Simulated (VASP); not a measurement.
# Ca (P4/mmm) in VASP: a series of runs

The runs below take Ca through single point, with PBEsol.

Program: VASP 6.6.1. These are calculated values, not measurements. Logs are shortened: lines on timing, memory, paths and dates and some standing lists are left out, and cuts for length are marked.

### 1 The cell of the first run

It takes space group P4/mmm (No. 123, tetragonal). The conventional cell has a = 3.447 Å, b = 3.447 Å, c = 3.516 Å, α = 90.00°, β = 90.00°, γ = 90.00°. Within 4.5 Å of Ca (site symmetry 4/mmm) lie 6 Ca at 3.45 to 3.52 Å.

### 2 Single point, PBEsol (strain +0.0200 x Voigt [0, 1, 0, 0, 0, 0])

Contents of INCAR:

```
PREC     = Accurate       # precision mode
ENCUT    = 520            # plane-wave cutoff, eV
EDIFF    = 1E-7           # SCF threshold, eV
ISMEAR   = 0              # smearing method
SIGMA    = 0.15           # smearing width, eV
LREAL    = F              # projectors in reciprocal space
LASPH    = T              # aspherical terms in the spheres
NELM     = 80             # most SCF steps
ALGO     = Fast           # electronic algorithm
ISIF     = 2              # what is computed and relaxed
LWAVE    = F              # write WAVECAR
LCHARG   = T              # write CHGCAR
GGA      = PS             # functional
LELF     = T              # ELF
LVHAR    = T            
NBANDS   = 11             # bands
```

Contents of KPOINTS:

```
regular mesh
0
Gamma
  18 18 18
```

Contents of POSCAR:

```
Ca
1.0
    3.4472033558      0.0000000000      0.0000000000
    0.0000000000      3.5161474229      0.0000000000
    0.0000000000      0.0000000000      3.4472033558
Ca
1
Direct
    0.0000000000      0.0000000000      0.0000000000
```

Potentials or basis: VASP PAW PBE potentials, release 64 (Ca_sv).

On the command line:

```
cat potpaw_PBE.64/Ca_sv/POTCAR > POTCAR
mpirun -np 1 vasp_std > vasp.out
```

OUTCAR:

```text
PREC = Accurate
   ENCUT = 520
   EDIFF = 1E-7
   ISMEAR = 0
   LREAL = F
   LASPH = T
   NELM = 80
   ISIF = 2
   GGA = PS

 ion  position               nearest neighbor table
   1  0.000  0.000  0.000-

  LATTYP: Found a simple tetragonal cell.
 ALAT       =     3.4472033558
 C/A-ratio  =     1.0200000000

  Lattice vectors:

 A1 = (  -3.4472033558,   0.0000000000,   0.0000000000)
 A2 = (   0.0000000000,   0.0000000000,   3.4472033558)
 A3 = (   0.0000000000,   3.5161474229,   0.0000000000)

Analysis of symmetry for initial positions (statically):
=====================================================================
 Subroutine PRICEL returns:
 Original cell was already a primitive cell.

 Routine SETGRP: Setting up the symmetry group for a
 simple tetragonal supercell.

 Subroutine GETGRP returns: Found 16 space group operations
 (whereof 16 operations were pure point group operations)
 out of a pool of 16 trial point group operations.

The static configuration has the point symmetry D_4h.

Analysis of symmetry for dynamics (positions and initial velocities):
=====================================================================
 Subroutine PRICEL returns:
 Original cell was already a primitive cell.

 Routine SETGRP: Setting up the symmetry group for a
 simple tetragonal supercell.

 Subroutine GETGRP returns: Found 16 space group operations
 (whereof 16 operations were pure point group operations)
 out of a pool of 16 trial point group operations.

The dynamic configuration has the point symmetry D_4h.

 Subroutine INISYM returns: Found 16 space group operations
 (whereof 16 operations are pure point group operations),
 and found     1 'primitive' translations

----------------------------------------------------------------------------------------

                                     Primitive cell

  volume of cell :      41.7831

  direct lattice vectors                    reciprocal lattice vectors
     3.447203356  0.000000000  0.000000000     0.290090226  0.000000000  0.000000000
     0.000000000  3.516147423  0.000000000     0.000000000  0.284402182  0.000000000
     0.000000000  0.000000000  3.447203356     0.000000000  0.000000000  0.290090226

  length of vectors
     3.447203356  3.516147423  3.447203356     0.290090226  0.284402182  0.290090226

  position of ions in fractional coordinates (direct lattice)
     0.000000000  0.000000000  0.000000000

  ion indices of the primitive-cell ions
   primitive index   ion index
                 1           1

----------------------------------------------------------------------------------------

 KPOINTS: regular mesh

Automatic generation of k-mesh.
 Grid dimensions read from file:
 generate k-points for:   18   18   18

 Generating k-lattice:

  Cartesian coordinates                     Fractional coordinates (reciprocal lattice)
     0.016116124  0.000000000  0.000000000     0.055555556  0.000000000  0.000000000
     0.000000000  0.015800121  0.000000000     0.000000000  0.055555556  0.000000000
     0.000000000  0.000000000  0.016116124     0.000000000  0.000000000  0.055555556

  Length of vectors
     0.016116124  0.015800121  0.016116124

  Shift w.r.t. Gamma in fractional coordinates (k-lattice)
     0.000000000  0.000000000  0.000000000

 Subroutine IBZKPT returns following result:
 ===========================================

 Found    550 irreducible k-points:

 Following reciprocal coordinates:
            Coordinates               Weight
  0.000000  0.000000  0.000000      1.000000
  0.055556  0.000000  0.000000      4.000000
  0.111111  0.000000  0.000000      4.000000
  0.166667  0.000000  0.000000      4.000000
  0.222222  0.000000  0.000000      4.000000
  0.277778  0.000000  0.000000      4.000000
[... 16 lines left out ...]
  0.111111  0.111111  0.000000      8.000000
  0.166667  0.111111  0.000000      8.000000
 [... further k-points ...]
   k-points           NKPTS =    550   k-points in BZ     NKDIM =    550   number of bands    NBANDS=     11
   number of dos      NEDOS =    301   number of ions     NIONS =      1
   total plane-waves  NPLWV =  21952
   dimension x,y,z NGX =    28 NGY =   28 NGZ =   28
   dimension x,y,z NGXF=    56 NGYF=   56 NGZF=   56
   ions per type =               1
   NGX,Y,Z   is equivalent  to a cutoff of  13.50, 13.24, 13.50 a.u.
   NGXF,Y,Z  is equivalent  to a cutoff of  27.01, 26.48, 27.01 a.u.
 SYSTEM =  unknown system
   PREC   = accura    normal or accurate (medium, high low for compatibility)
   ISTART =      0    job   : 0-new  1-cont  2-samecut
   ICHARG =      2    charge: 1-file 2-atom 10-const
   ISPIN  =      1    spin polarized calculation?
   LNONCOLLINEAR =      F non collinear calculations
   LSORBIT =      F    spin-orbit coupling
   LASPH  =      T    aspherical Exc in radial PAW
   ENCUT  =  520.0 eV  38.22 Ry    6.18 a.u.   6.41  6.54  6.41*2*pi/ulx,y,z
   NELM   =     80;   NELMIN=  2; NELMDL= -5     # of ELM steps
   EDIFF  = 0.1E-06   stopping-criterion for ELM
   LREAL  =      F    real-space projection
   EDIFFG = 0.1E-05   stopping-criterion for IOM
   NSW    =      0    number of steps for IOM
   IBRION =     -1    ionic relax: 0-MD 1-quasi-New 2-CG
   NFREE  =      0    steps in history (QN), initial steepest desc. (CG)
   ISIF   =      2    stress and relaxation
   ISYM   =      2    0-nonsym 1-usesym 2-fastsym
   POTIM  = 0.5000    time-step for ionic-motion
   TEBEG  =    0.0;   TEEND  =   0.0 temperature during run
   PSTRESS=    0.0 pullay stress
   NELECT =      10.0000    total number of electrons
   NUPDOWN=      -1.0000    fix difference up-down
   EMIN   =  10.00;   EMAX   =-10.00  energy-range for DOS
   EFERMI =   0.00;   METHOD = LEGACY
   ISMEAR =     0;   SIGMA  =   0.15  broadening in eV -4-tet -1-fermi 0-gaus
   EFERMI_NEDOS =   21; number of points for ismear=-14 and -15
   IALGO  =     68    algorithm
   IMIX   =      4    mixing-type and parameters
     AMIX     =   0.40;   BMIX     =  1.00
     AMIX_MAG =   1.60;   BMIX_MAG =  1.00
  volume/ion in A,a.u.               =      41.78       281.97
  Fermi-wavevector in a.u.,A,eV,Ry     =   1.016423  1.920761 14.056396  1.033116
  Thomas-Fermi vector in A             =   2.149766
   LORBIT       =      0    0 simple, 1 ext, 2 COOP (PROOUT), +10 PAW based schemes
   GGA     = PS    functional components
   LHFCALC =     F    Hartree Fock is set to
   AEXX    =    0.0000 exact exchange contribution
   IVDW    =     0    specifies the selected vdW correction
   LEPSILON=     F    determine dielectric tensor
   LRPA    =     F    only Hartree local field effects (RPA)
 non-spin polarized calculation
 RMM-DIIS sequential band-by-band and
 Gauss-broadening in eV      SIGMA  =   0.15
  energy-cutoff  :      520.00
  volume of cell :       41.78
 maximum number of plane-waves:      1157
 NGX is ok and might be reduce to    28

 number of electron      10.0000001 magnetization

 Free energy of the ion-electron system (eV)
  ---------------------------------------------------
  ext. energy  EPLUGINS =         0.00000000
  ---------------------------------------------------
  free energy    TOTEN  =        -1.74374376 eV

  energy without entropy =       -1.73281397  energy(sigma->0) =       -1.73827887

 E-fermi :   1.8216     XC(G=0):  -7.8208

 val. band max:        1.8174898574   @ k =   0.2222   0.4444   0.0556
 cond. band min:       1.8294353716   @ k =   0.5000   0.2222   0.1667
 fundamental gap:      0.0119455142
 Fermi energy:         1.8215952661

 k-point     1 :       0.0000    0.0000    0.0000
  band No.  band energies     occupation
      1     -40.1387      2.00000
      2     -21.1037      2.00000
      3     -21.0878      2.00000
      4     -21.0878      2.00000
      5      -2.0694      2.00000
      6       2.6325      0.00000
      7       2.6351      0.00000
      8       6.0200      0.00000
      9       6.0200      0.00000
     10       6.0820      0.00000
     11      10.3109      0.00000

 k-point     2 :       0.0556    0.0000    0.0000
  band No.  band energies     occupation
      1     -40.1380      2.00000
      2     -21.1030      2.00000
      3     -21.0956      2.00000
      4     -21.0871      2.00000
      5      -2.0236      2.00000
      6       2.6480      0.00000
      7       2.6521      0.00000
      8       5.9611      0.00000
      9       6.0236      0.00000
     10       6.0281      0.00000
     11      10.4120      0.00000

 k-point     3 :       0.1111    0.0000    0.0000
  band No.  band energies     occupation
      1     -40.1360      2.00000
      2     -21.1182      2.00000
      3     -21.1010      2.00000
      4     -21.0852      2.00000
      5      -1.8875      2.00000
      6       2.6896      0.00000
      7       2.6989      0.00000
      8       5.8023      0.00000
      9       5.8811      0.00000
     10       6.0343      0.00000
     11       9.7269      0.00000

 k-point     4 :       0.1667    0.0000    0.0000
  band No.  band energies     occupation
      1     -40.1329      2.00000
      2     -21.1527      2.00000
      3     -21.0980      2.00000
      4     -21.0823      2.00000
      5      -1.6655      2.00000
      6       2.7439      0.00000
      7       2.7608      0.00000
      8       5.5833      0.00000
      9       5.6758      0.00000
     10       6.0506      0.00000
     11       8.9436      0.00000
[... 239 lines left out ...]
 k-point    22 :       0.0556    0.1111    0.0000
  band No.  band energies     occupation
      1     -40.1359      2.00000
      2     -21.1284      2.00000
      3     -21.0935      2.00000
      4     -21.0850      2.00000
      5      -1.8506      2.00000
      6       2.6928      0.00000
      7       2.7017      0.00000
      8       5.7715      0.00000
      9       5.8416      0.00000
     10       6.0455      0.00000
     11       9.4370      0.00000

 k-point    23 :       0.1111    0.1111    0.0000
  band No.  band energies     occupation
      1     -40.1338      2.00000
      2     -21.1264      2.00000
      3     -21.1159      2.00000
      4     -21.0831      2.00000
      5      -1.7159      2.00000
      6       2.7323      0.00000
      7       2.7587      0.00000
      8       5.5884      0.00000
      9       5.8256      0.00000
     10       5.9335      0.00000
     11       9.6617      0.00000

 k-point    24 :       0.1667    0.1111    0.0000
  band No.  band energies     occupation
      1     -40.1307      2.00000
      2     -21.1504      2.00000
      3     -21.1230      2.00000
      4     -21.0802      2.00000
      5      -1.4963      2.00000
      6       2.7859      0.00000
      7       2.8344      0.00000
      8       5.3429      0.00000
      9       5.6781      0.00000
     10       5.9026      0.00000
     11       9.2124      0.00000

 [... further k-points ...]

------------------------ aborting loop because EDIFF is reached ----------------------------------------

  FORCE on cell =-STRESS in cart. coord.  units (eV):
  Direction    XX          YY          ZZ          XY          YZ          ZX
  --------------------------------------------------------------------------------------
  -------------------------------------------------------------------------------------
  Total        0.0715890     -0.2229292      0.0715890      0.0000000      0.0000000      0.0000000
  in kB        2.7450861     -8.5482375      2.7450861      0.0000000      0.0000000      0.0000000
  external PRESSURE =      -1.0193551 kB  Pullay stress =       0.0000000 kB

 VOLUME and BASIS-vectors are now :
 -----------------------------------------------------------------------------
  energy-cutoff  :      520.00
  volume of cell :       41.78
      direct lattice vectors                 reciprocal lattice vectors
     3.447203356  0.000000000  0.000000000     0.290090226  0.000000000  0.000000000
     0.000000000  3.516147423  0.000000000     0.000000000  0.284402182  0.000000000
     0.000000000  0.000000000  3.447203356     0.000000000  0.000000000  0.290090226

 POSITION                                       TOTAL-FORCE (eV/Angst)
 -----------------------------------------------------------------------------------
      0.00000      0.00000      0.00000         0.000000      0.000000      0.000000
 -----------------------------------------------------------------------------------
    total drift:                               -0.000000     -0.000000     -0.000000

  FREE ENERGIE OF THE ION-ELECTRON SYSTEM (eV)
  ---------------------------------------------------
  free  energy   TOTEN  =        -1.7437437621 eV

  energy  without entropy=       -1.7328139704  energy(sigma->0) =       -1.73827887
```

It used 230 s of CPU time on 1 thread of Intel(R) Xeon(R) Processor (Emerald Rapids), with other jobs on the host.

What came out:

```
Free energy            : -1.7437 eV
Pressure               : -0.1 GPa
Band gap on the k mesh : zero (bands 5 and 6 overlap by 1.16 eV)
```

Levels at points of the mesh, in eV from the Fermi level:
```
           k point  band 1  band 2  band 3  band 4  band 5  band 6  band 7  band 8  band 9  band 10
(0.00, 0.00, 0.00)  -41.96  -22.93  -22.91  -22.91   -3.89    0.81    0.81    4.20    4.20     4.26
(0.50, 0.00, 0.00)  -41.94  -23.16  -22.90  -22.89   -1.14   -0.43    1.35    2.83    2.96     4.32
(0.00, 0.50, 0.00)  -41.94  -23.14  -22.89  -22.89   -1.28   -0.53    1.28    3.02    3.02     4.36
(0.50, 0.50, 0.00)  -41.92  -23.14  -23.11  -22.87   -0.40    0.89    2.39    2.44    3.24     3.33
(0.50, 0.00, 0.50)  -41.91  -23.13  -23.13  -22.88   -0.42    1.03    2.55    2.55    3.16     3.16
(0.50, 0.50, 0.50)  -41.90  -23.11  -23.11  -23.07    0.59    0.72    0.72    4.96    5.05     5.67
```

Caveat: the cell differs from its parent crystal (strain +0.0200 x Voigt [0, 1, 0, 0, 0, 0]); the PAW data sets were made with another functional, which shifts forces and pressure a little.

### 3 Single point, PBEsol (strain +0.0175 x Voigt [0, 1, 0, 0, 0, 0])

Contents of INCAR:

```
SYSTEM = Ca
PREC = Accurate
ENCUT = 520
EDIFF = 1E-6
ISMEAR = 0
SIGMA = 0.15
LREAL = .FALSE.
LASPH = .TRUE.
NELM = 100
ALGO = Fast
ISIF = 2
LWAVE = .FALSE.
LCHARG = .FALSE.
GGA = PS
NBANDS = 11
```

Contents of KPOINTS:

```
Automatic mesh
0
G
  18 18 18
  0 0 0
```

Contents of POSCAR:

```
Ca
1.0
    3.4472033558      0.0000000000      0.0000000000
    0.0000000000      3.5075294145      0.0000000000
    0.0000000000      0.0000000000      3.4472033558
Ca
1
Direct
    0.0000000000      0.0000000000      0.0000000000
```

Potentials or basis: VASP PAW PBE potentials, release 64 (Ca_sv).

On the command line:

```
cat potpaw_PBE.64/Ca_sv/POTCAR > POTCAR
mpirun -np 1 vasp_std > vasp.out
```

Wall time 5.4 min (1 thread of Intel Xeon (Emerald Rapids), shared host); peak memory 0.36 GiB.

Results (log left out):

* Free energy: -1.7442 eV
* Pressure: -0.1 GPa
* Band gap on the k mesh: zero (bands 5 and 6 overlap by 1.15 eV)

Stress tensor (GPa, compression positive):
```
 0.25  0.00  0.00
 0.00 -0.75  0.00
 0.00  0.00  0.25
```

Levels at points of the mesh, in eV from the Fermi level:
| k point | band 1 | band 2 | band 3 | band 4 | band 5 | band 6 | band 7 | band 8 | band 9 | band 10 |
| --- | --- | --- | --- | --- | --- | --- | --- | --- | --- | --- |
| (0.00, 0.00, 0.00) | -41.96 | -22.92 | -22.90 | -22.90 | -3.89 | 0.81 | 0.81 | 4.21 | 4.21 | 4.26 |
| (0.50, 0.00, 0.00) | -41.93 | -23.16 | -22.90 | -22.88 | -1.14 | -0.44 | 1.35 | 2.85 | 2.96 | 4.33 |
| (0.00, 0.50, 0.00) | -41.94 | -23.14 | -22.89 | -22.89 | -1.27 | -0.52 | 1.29 | 3.01 | 3.01 | 4.37 |
| (0.50, 0.50, 0.00) | -41.91 | -23.13 | -23.10 | -22.87 | -0.40 | 0.89 | 2.40 | 2.45 | 3.24 | 3.32 |
| (0.50, 0.00, 0.50) | -41.91 | -23.13 | -23.13 | -22.87 | -0.42 | 1.02 | 2.54 | 2.54 | 3.18 | 3.18 |
| (0.50, 0.50, 0.50) | -41.89 | -23.10 | -23.10 | -23.07 | 0.60 | 0.71 | 0.71 | 4.98 | 5.06 | 5.69 |

Caveat: the cell differs from its parent crystal (strain +0.0175 x Voigt [0, 1, 0, 0, 0, 0]); the PAW data sets were made with another functional, which shifts forces and pressure a little.

The gap in the log of VASP goes by the Fermi energy; the results here count the filled bands.